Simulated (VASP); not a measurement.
# NaCl (Fm-3m) in VASP: a series of runs, part 2 of 2

VASP 6.6.1. The steps go on from the part before.

### 3 Relaxation of the atoms, r2SCAN

This run uses another cell than the first one, of 22.04 Å³/atom.

POSCAR

```
NaCl
1.0
    0.0000000000      2.8037870000      2.8037870000
    2.8037870000      0.0000000000      2.8037870000
    2.8037870000      2.8037870000      0.0000000000
Na Cl
1 1
Direct
    0.0000000000      0.0000000000      0.0000000000
    0.5000000000      0.5000000000      0.5000000000
```

INCAR.step1

```
SYSTEM = NaCl
PREC = Accurate
ENCUT = 520
ISMEAR = -1
SIGMA = 0.02
LREAL = .FALSE.
LASPH = .TRUE.
NELM = 60
GGA = PE
ALGO = Normal
EDIFF = 1E-4
LWAVE = .TRUE.
LCHARG = .FALSE.
```

INCAR.step2

```
SYSTEM = NaCl
PREC = Accurate
ENCUT = 520
EDIFF = 1E-7
ISMEAR = -1
SIGMA = 0.02
LREAL = .FALSE.
LASPH = .TRUE.
NELM = 60
ALGO = Normal
ISIF = 2
LWAVE = .FALSE.
LCHARG = .FALSE.
METAGGA = R2SCAN
LMIXTAU = .TRUE.
IBRION = 2
NSW = 50
EDIFFG = -0.01
ISTART = 1
```

KPOINTS

```
Automatic mesh
0
G
  10 10 10
  0 0 0
```

Potentials or basis: VASP PAW PBE potentials, release 64 (Na_pv, Cl).

Run with:

```sh
cat potpaw_PBE.64/Na_pv/POTCAR potpaw_PBE.64/Cl/POTCAR > POTCAR
cp INCAR.step1 INCAR
mpirun -np 1 vasp_std > vasp.out
cp INCAR.step2 INCAR
mpirun -np 1 vasp_std > vasp.out
```

OUTCAR:

```text
SYSTEM = NaCl
   PREC = Accurate
   ENCUT = 520
   EDIFF = 1E-7
   ISMEAR = -1
   LREAL = .FALSE.
   LASPH = .TRUE.
   NELM = 60
   ISIF = 2
   METAGGA = R2SCAN
   IBRION = 2
   NSW = 50
   EDIFFG = -0.01
   ISTART = 1

 ion  position               nearest neighbor table
   1  0.000  0.000  0.000-
   2  0.500  0.500  0.500-

  LATTYP: Found a face centered cubic cell.
 ALAT       =     5.6075740000

  Lattice vectors:

 A1 = (   0.0000000000,   2.8037870000,   2.8037870000)
 A2 = (   2.8037870000,   0.0000000000,   2.8037870000)
 A3 = (   2.8037870000,   2.8037870000,   0.0000000000)

Analysis of symmetry for initial positions (statically):
=====================================================================
 Subroutine PRICEL returns:
 Original cell was already a primitive cell.

 Routine SETGRP: Setting up the symmetry group for a
 face centered cubic supercell.

 Subroutine GETGRP returns: Found 48 space group operations
 (whereof 48 operations were pure point group operations)
 out of a pool of 48 trial point group operations.

The static configuration has the point symmetry O_h .

Analysis of symmetry for dynamics (positions and initial velocities):
=====================================================================
 Subroutine PRICEL returns:
 Original cell was already a primitive cell.

 Routine SETGRP: Setting up the symmetry group for a
 face centered cubic supercell.

 Subroutine GETGRP returns: Found 48 space group operations
 (whereof 48 operations were pure point group operations)
 out of a pool of 48 trial point group operations.

The dynamic configuration has the point symmetry O_h .

 Subroutine INISYM returns: Found 48 space group operations
 (whereof 48 operations are pure point group operations),
 and found     1 'primitive' translations

----------------------------------------------------------------------------------------

                                     Primitive cell

  volume of cell :      44.0824

  direct lattice vectors                    reciprocal lattice vectors
     0.000000000  2.803787000  2.803787000    -0.178330237  0.178330237  0.178330237
     2.803787000  0.000000000  2.803787000     0.178330237 -0.178330237  0.178330237
     2.803787000  2.803787000  0.000000000     0.178330237  0.178330237 -0.178330237

  length of vectors
     3.965153601  3.965153601  3.965153601     0.308877031  0.308877031  0.308877031

  position of ions in fractional coordinates (direct lattice)
     0.000000000  0.000000000  0.000000000
     0.500000000  0.500000000  0.500000000

  ion indices of the primitive-cell ions
   primitive index   ion index
                 1           1
                 2           2

----------------------------------------------------------------------------------------

 KPOINTS: Automatic mesh

Automatic generation of k-mesh.
 Grid dimensions read from file:
 generate k-points for:   10   10   10

 Generating k-lattice:

  Cartesian coordinates                     Fractional coordinates (reciprocal lattice)
[... 21 lines left out ...]
  0.400000  0.000000  0.000000      8.000000
  0.500000  0.000000  0.000000      4.000000
[... 16 lines left out ...]
  0.300000  0.300000  0.000000      6.000000
  0.400000  0.300000  0.000000     24.000000
 [... further k-points ...]
   k-points           NKPTS =     47   k-points in BZ     NKDIM =     47   number of bands    NBANDS=     11
   number of dos      NEDOS =    301   number of ions     NIONS =      2
   total plane-waves  NPLWV =  27000
   dimension x,y,z NGX =    30 NGY =   30 NGZ =   30
   dimension x,y,z NGXF=    60 NGYF=   60 NGZF=   60
   ions per type =               1   1
   NGX,Y,Z   is equivalent  to a cutoff of  12.58, 12.58, 12.58 a.u.
   NGXF,Y,Z  is equivalent  to a cutoff of  25.16, 25.16, 25.16 a.u.
 SYSTEM =  NaCl
   PREC   = accura    normal or accurate (medium, high low for compatibility)
   ISTART =      1    job   : 0-new  1-cont  2-samecut
   ICHARG =      0    charge: 1-file 2-atom 10-const
   ISPIN  =      1    spin polarized calculation?
   LNONCOLLINEAR =      F non collinear calculations
   LSORBIT =      F    spin-orbit coupling
   LASPH  =      T    aspherical Exc in radial PAW
   ENCUT  =  520.0 eV  38.22 Ry    6.18 a.u.   7.37  7.37  7.37*2*pi/ulx,y,z
   NELM   =     60;   NELMIN=  2; NELMDL=  0     # of ELM steps
   EDIFF  = 0.1E-06   stopping-criterion for ELM
   LREAL  =      F    real-space projection
   EDIFFG = -.1E-01   stopping-criterion for IOM
   NSW    =     50    number of steps for IOM
   IBRION =      2    ionic relax: 0-MD 1-quasi-New 2-CG
   NFREE  =      1    steps in history (QN), initial steepest desc. (CG)
   ISIF   =      2    stress and relaxation
   ISYM   =      2    0-nonsym 1-usesym 2-fastsym
   POTIM  = 0.5000    time-step for ionic-motion
   TEBEG  =    0.0;   TEEND  =   0.0 temperature during run
   PSTRESS=    0.0 pullay stress
   NELECT =      14.0000    total number of electrons
   NUPDOWN=      -1.0000    fix difference up-down
   EMIN   =  10.00;   EMAX   =-10.00  energy-range for DOS
   EFERMI =   0.00;   METHOD = LEGACY
   ISMEAR =    -1;   SIGMA  =   0.02  broadening in eV -4-tet -1-fermi 0-gaus
   EFERMI_NEDOS =   21; number of points for ismear=-14 and -15
   IALGO  =     38    algorithm
   IMIX   =      4    mixing-type and parameters
     AMIX     =   0.40;   BMIX     =  1.00
     AMIX_MAG =   1.60;   BMIX_MAG =  1.00
  volume/ion in A,a.u.               =      22.04       148.74
  Fermi-wavevector in a.u.,A,eV,Ry     =   1.116938  2.110707 16.973962  1.247551
  Thomas-Fermi vector in A             =   2.253557
   LORBIT       =      0    0 simple, 1 ext, 2 COOP (PROOUT), +10 PAW based schemes
   METAGGA = R2SCAN    functional components
   LHFCALC =     F    Hartree Fock is set to
   AEXX    =    0.0000 exact exchange contribution
   IVDW    =     0    specifies the selected vdW correction
   LEPSILON=     F    determine dielectric tensor
   LRPA    =     F    only Hartree local field effects (RPA)
 conjugate gradient relaxation of ions
 non-spin polarized calculation
  energy-cutoff  :      520.00
  volume of cell :       44.08
 maximum number of plane-waves:      1243
 NGX is ok and might be reduce to    30

 number of electron      14.0000003 magnetization

 Free energy of the ion-electron system (eV)
  ---------------------------------------------------
  ext. energy  EPLUGINS =         0.00000000
  ---------------------------------------------------
  free energy    TOTEN  =       -13.79004987 eV

  energy without entropy =      -13.79004987  energy(sigma->0) =      -13.79004987

 E-fermi :  -0.6093     XC(G=0):  -8.7254

 val. band max:       -1.0640600106   @ k =   0.0000   0.0000   0.0000
 cond. band min:       4.9293398974   @ k =   0.0000   0.0000   0.0000
 fundamental gap:      5.9933999080
 Fermi energy:        -0.6092558327

 k-point     1 :       0.0000    0.0000    0.0000
  band No.  band energies     occupation
      1     -22.5514      2.00000
      2     -22.5510      2.00000
      3     -22.5510      2.00000
      4     -14.3262      2.00000
      5      -1.0641      2.00000
      6      -1.0641      2.00000
      7      -1.0641      2.00000
      8       4.9293      0.00000
      9      10.7126      0.00000
     10      10.7126      0.00000
     11      10.7126      0.00000
[... 309 lines left out ...]
 k-point    24 :       0.4000    0.3000    0.0000
  band No.  band energies     occupation
      1     -22.5696      2.00000
      2     -22.5579      2.00000
      3     -22.5574      2.00000
      4     -13.9859      2.00000
      5      -2.5738      2.00000
      6      -1.6385      2.00000
      7      -1.5599      2.00000
      8       7.6859      0.00000
      9       8.1234      0.00000
     10      10.2877      0.00000
     11      12.9450      0.00000

 [... further k-points ...]

------------------------ aborting loop because EDIFF is reached ----------------------------------------

  FORCE on cell =-STRESS in cart. coord.  units (eV):
  Direction    XX          YY          ZZ          XY          YZ          ZX
  --------------------------------------------------------------------------------------
  -------------------------------------------------------------------------------------
  Total       -0.0526369     -0.0526369     -0.0526369      0.0000000      0.0000000     -0.0000000
  in kB       -1.9130902     -1.9130902     -1.9130902      0.0000000      0.0000000     -0.0000000
  external PRESSURE =      -1.9130902 kB  Pullay stress =       0.0000000 kB

 VOLUME and BASIS-vectors are now :
 -----------------------------------------------------------------------------
  energy-cutoff  :      520.00
  volume of cell :       44.08
      direct lattice vectors                 reciprocal lattice vectors
     0.000000000  2.803787000  2.803787000    -0.178330237  0.178330237  0.178330237
     2.803787000  0.000000000  2.803787000     0.178330237 -0.178330237  0.178330237
     2.803787000  2.803787000  0.000000000     0.178330237  0.178330237 -0.178330237

 POSITION                                       TOTAL-FORCE (eV/Angst)
 -----------------------------------------------------------------------------------
      0.00000      0.00000      0.00000         0.000000      0.000000      0.000000
      2.80379      2.80379      2.80379        -0.000000     -0.000000     -0.000000
 -----------------------------------------------------------------------------------
    total drift:                               -0.000000      0.000000      0.000000

  FREE ENERGIE OF THE ION-ELECTRON SYSTEM (eV)
  ---------------------------------------------------
  free  energy   TOTEN  =       -13.7900498749 eV

  energy  without entropy=      -13.7900498749  energy(sigma->0) =      -13.79004987

 reached required accuracy - stopping structural energy minimisation
```

Run time: 2.4 min. Hardware: 1 thread of Intel Xeon 8481C, shared host; peak memory 0.17 GiB.

What came out:

* Free energy: -13.7900 eV
* Pressure after relaxing: -0.2 GPa
* Band gap on the k mesh: 5.99 eV

Final structure:
```
Na Cl
1.0
     0.00000    2.80379    2.80379
     2.80379    0.00000    2.80379
     2.80379    2.80379    0.00000
Na Cl
1 1
Direct
  0.00000 0.00000 0.00000
  0.50000 0.50000 0.50000
```

Caveat: the relaxation stopped at its first step, so nothing moved; the PAW data sets were made with another functional, which shifts forces and pressure a little. A k mesh can miss the band edges.
